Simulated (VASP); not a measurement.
Wanted: the native input for a VASP 6.6.1 run.

```
Task                   : single point
Functional             : PBEsol
Potentials or basis    : VASP PAW PBE potentials, release 64 (Zn, Se)
Cutoff                 : 400 eV
k mesh                 : 6 × 6 × 4
Occupations            : fermi-dirac, width 0.05 eV
Spin                   : no spin polarisation
Dipole correction      : no
Further INCAR settings : ALGO = Normal; EDIFF = 1e-06; NBANDS = 26
```

The structure of ZnSe lies in POSCAR:

```
ZnSe
1.0
    2.8166860000      2.8166860000      0.0000000000
   -2.8166860000      2.8166860000      0.0000000000
    0.0000000000      0.0000000000      5.6333730000
Zn Se
2 2
Direct
    0.0000000000      0.0000000000      0.0000000000
    0.5000000000      0.5000000000      0.5000000000
    0.5000000000      0.0000000000      0.2500000000
    0.0000000000      0.5000000000      0.7500000000
```

These files were run (other wordings do the same):

INCAR

```
SYSTEM = ZnSe
ALGO = Normal
EDIFF = 1E-6
ENCUT = 400
GGA = PS
GGA_COMPAT = .FALSE.
ISIF = 2
ISMEAR = -1
LASPH = .TRUE.
LCHARG = .FALSE.
LREAL = .FALSE.
LWAVE = .FALSE.
NBANDS = 26
NELM = 120
PREC = Accurate
SIGMA = 0.05
```

KPOINTS

```
k-points
0
G
  6 6 4
  0 0 0
```

Potentials or basis: VASP PAW PBE potentials, release 64 (Zn, Se).

Command:

```sh
$ cat potpaw_PBE.64/Zn/POTCAR potpaw_PBE.64/Se/POTCAR > POTCAR
$ mpirun -np 1 vasp_std > vasp.out
```

Results of the run:

```yaml
Pressure: 0.0 GPa
Band_gap_on_the_k_mesh: 1.24 eV
```

Caveat: the PAW data sets were made with another functional, which shifts forces and pressure a little.

Wall time 77 s on 1 thread of Intel(R) Xeon(R) Processor (Emerald Rapids) (shared host), peak memory 0.2 GiB.
